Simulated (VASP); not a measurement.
CsRb3Hg, 5 atoms in the cell. The structure is cubic, space group Pm-3m (No. 221). Conventional cell: a = 5.741 Å, b = 5.741 Å, c = 5.741 Å, α = 90.00°, β = 90.00°, γ = 90.00°. Within 5.3 Å of Cs (site symmetry m-3m) lie 12 Rb at 4.06 Å and 8 Hg at 4.97 Å. Within 3.8 Å of Hg (site symmetry m-3m) lie 6 Rb at 2.87 Å. Within 3.8 Å of Rb (site symmetry 4/mmm) lie 2 Hg at 2.87 Å. 

| Quantity | Value |
| --- | --- |
| Program | VASP 6.6.1 |
| Task | single point |
| Functional | PBE |
| Potentials or basis | VASP PAW PBE potentials, release 64 (Cs_sv, Hg, Rb_sv) |
| Cutoff | 400 eV |
| k mesh | 6 × 6 × 6 |
| Occupations | fermi-dirac, width 0.1 eV |
| Spin | no spin polarisation |
| Dipole correction | no |
| k mesh for the DOS | 9 × 9 × 9 |
| Occupations for the DOS | tetrahedron |
| Further INCAR settings | ALGO = Normal; EDIFF = 1e-06; NBANDS = 32 |

Potentials or basis: VASP PAW PBE potentials, release 64 (Cs_sv, Hg, Rb_sv).

Launch:

```sh
$ cat potpaw_PBE.64/Cs_sv/POTCAR potpaw_PBE.64/Hg/POTCAR potpaw_PBE.64/Rb_sv/POTCAR > POTCAR
$ cp INCAR.step1 INCAR
$ cp KPOINTS.step1 KPOINTS
$ mpirun -np 1 vasp_std > vasp.out
$ cp INCAR.step2 INCAR
$ cp KPOINTS.step2 KPOINTS
$ mpirun -np 1 vasp_std > vasp.out
```

Hardware: 1 thread of Intel(R) Xeon(R) Processor (Emerald Rapids) (shared host).

Task: Estimate the wall time of this run.

Result: Wall time 2.2 min on 1 thread of Intel(R) Xeon(R) Processor (Emerald Rapids), with other jobs on the host, peak memory 0.31 GiB. Counts: k points 35.
